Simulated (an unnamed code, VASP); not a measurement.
## One calculation of Al5HO8, two programs

Contents of POSCAR:

```
Al5HO8
1.0
    5.6153000000      0.0000000000      0.0000000000
   -2.8076500000      4.8629924499      0.0000000000
    0.0000000000      0.0000000000      8.8249000000
Al H O
10 2 16
Direct
    0.1657467893      0.3314935787      0.3646697154
    0.6685064213      0.8342532107      0.3646697154
    0.1657467893      0.8342532107      0.3646697154
    0.3314935787      0.1657467893      0.8646697154
    0.8342532107      0.6685064213      0.8646697154
    0.8342532107      0.1657467893      0.8646697154
    0.6666666667      0.3333333333      0.1582959985
    0.3333333333      0.6666666667      0.6582959985
    0.3333333333      0.6666666667      0.0461817057
    0.6666666667      0.3333333333      0.5461817057
    0.0000000000      0.0000000000      0.0961054409
    0.0000000000      0.0000000000      0.5961054409
    0.0000000000      0.0000000000      0.9841194171
    0.0000000000      0.0000000000      0.4841194171
    0.5145347868      0.0290695735      0.0002697018
    0.9709304265      0.4854652132      0.0002697018
    0.5145347868      0.4854652132      0.0002697018
    0.0290695735      0.5145347868      0.5002697018
    0.4854652132      0.9709304265      0.5002697018
    0.4854652132      0.5145347868      0.5002697018
    0.3316279720      0.1658139860      0.2617326800
    0.8341860140      0.1658139860      0.2617326800
    0.8341860140      0.6683720280      0.2617326800
    0.1658139860      0.3316279720      0.7617326800
    0.1658139860      0.8341860140      0.7617326800
    0.6683720280      0.8341860140      0.7617326800
    0.3333333333      0.6666666667      0.2532911463
    0.6666666667      0.3333333333      0.7532911463
```

File INCAR.step1:

```
SYSTEM = Al5HO8
  ALGO = Normal
  EDIFF = 1E-5
  ENCUT = 910
  GGA = PE
  GGA_COMPAT = .False.
  ISMEAR = -1
  LASPH = .True.
  LCHARG = .False.
  LREAL = Auto
  LWAVE = .True.
  NBANDS = 84
  NELM = 120
  PREC = Accurate
  SIGMA = 0.02
```

The input INCAR.step2:

```
SYSTEM = Al5HO8
  ALGO = Normal
  EDIFF = 1E-7
  ENCUT = 910
  GGA_COMPAT = .False.
  ISIF = 2
  ISMEAR = -1
  ISTART = 1
  LASPH = .True.
  LCHARG = .False.
  LEFG = .True.
  LMIXTAU = .True.
  LREAL = Auto
  LWAVE = .False.
  METAGGA = R2SCAN
  NBANDS = 84
  NELM = 120
  PREC = Accurate
  SIGMA = 0.02
```

KPOINTS

```
k-points
0
Gamma
  5 5 3
  0 0 0
```

Input for the unnamed code:

```yaml
crystal:
  lattice:
    - [5.6153, 0.0, 0.0]
    - [-2.80765, 4.8629924499, 0.0]
    - [0.0, 0.0, 8.8249]
  atoms:
    - { symbol: Al, position: [0.1657467893, 0.3314935787, 0.3646697154] }
    - { symbol: Al, position: [0.6685064213, 0.8342532107, 0.3646697154] }
    - { symbol: Al, position: [0.1657467893, 0.8342532107, 0.3646697154] }
    - { symbol: Al, position: [0.3314935787, 0.1657467893, 0.8646697154] }
    - { symbol: Al, position: [0.8342532107, 0.6685064213, 0.8646697154] }
    - { symbol: Al, position: [0.8342532107, 0.1657467893, 0.8646697154] }
    - { symbol: Al, position: [0.6666666667, 0.3333333333, 0.1582959985] }
    - { symbol: Al, position: [0.3333333333, 0.6666666667, 0.6582959985] }
    - { symbol: Al, position: [0.3333333333, 0.6666666667, 0.0461817057] }
    - { symbol: Al, position: [0.6666666667, 0.3333333333, 0.5461817057] }
    - { symbol: H, position: [0.0, 0.0, 0.0961054409] }
    - { symbol: H, position: [0.0, 0.0, 0.5961054409] }
    - { symbol: O, position: [0.0, 0.0, 0.9841194171] }
    - { symbol: O, position: [0.0, 0.0, 0.4841194171] }
    - { symbol: O, position: [0.5145347868, 0.0290695735, 0.0002697018] }
    - { symbol: O, position: [0.9709304265, 0.4854652132, 0.0002697018] }
    - { symbol: O, position: [0.5145347868, 0.4854652132, 0.0002697018] }
    - { symbol: O, position: [0.0290695735, 0.5145347868, 0.5002697018] }
    - { symbol: O, position: [0.4854652132, 0.9709304265, 0.5002697018] }
    - { symbol: O, position: [0.4854652132, 0.5145347868, 0.5002697018] }
    - { symbol: O, position: [0.331627972, 0.165813986, 0.26173268] }
    - { symbol: O, position: [0.834186014, 0.165813986, 0.26173268] }
    - { symbol: O, position: [0.834186014, 0.668372028, 0.26173268] }
    - { symbol: O, position: [0.165813986, 0.331627972, 0.76173268] }
    - { symbol: O, position: [0.165813986, 0.834186014, 0.76173268] }
    - { symbol: O, position: [0.668372028, 0.834186014, 0.76173268] }
    - { symbol: O, position: [0.3333333333, 0.6666666667, 0.2532911463] }
    - { symbol: O, position: [0.6666666667, 0.3333333333, 0.7532911463] }
kpoints:
  mp_grid: { grid: [5, 5, 3] }
scf:
  occupations: { method: fermi_dirac, width: 0.02 }
hamiltonian:
  xc: r2scan
  pseudopotentials: { kind: paw }
output:
  forces: true
  stress: true
  populations: true
  efg:
    quadrupole_moments_barn: { Al: 0.1466, H: 0.00285783, O: -0.02558 }
    contact_densities: true
  write_density: true
  write_potential: true
  elf: true
  volumetric_format: npy
```

Alike in both runs: task electric field gradients; functional r2SCAN; k mesh 5 × 5 × 3; occupations fermi-dirac, width 0.02 eV; no spin polarisation.

```csv
,VASP,unnamed code
version,VASP 6.6.1,unnamed code
potentials or method,"VASP PAW PBE potentials, release 64 (Al, H_h, O_h)","plane-wave PAW, scalar-relativistic"
plane-wave cutoff (eV),910,500
valence electrons in the cell,128,128
```

```tsv
	VASP	unnamed code	unnamed code less VASP
gap on the k mesh at the Fermi level (eV)	5.72	5.70	-0.013
rms of the force components (eV/Å)	0.082	0.089	+0.0066
size of Vzz on the site where it differs most (V/Å²)	103.6	106.2	+2.55
```

VASP's potentials were made for PBE, not for r2SCAN. Atom by atom the forces differ by 0.014 eV/Å (rms over components). With one functional, cell and mesh, what is left measures potentials, basis and numerics.

Noted on VASP's run: the cutoff is under 1.25 times that of the potentials, so the pressure is a little rough.

Cost of the runs:

|  | unnamed code | VASP |
| --- | --- | --- |
| wall time | 63 s | not given |
| run on | 1 thread | 1 core |
| processor | Arm Neoverse V2 | Intel Xeon 6975P-C (Granite Rapids) |
| launch command | `dft run input.yaml --threads 1 --pin off --max-ram 2560MiB --backend cpu --events-out ev --progress --plain --runs-dir out` | `mpirun -np 1 vasp_std > vasp.out` |

Each time is that of a single run on a host shared with other jobs, which can slow it. A run may also have computed things that aren't shown. The unnamed code was a development build. These times show the scale of the cost.
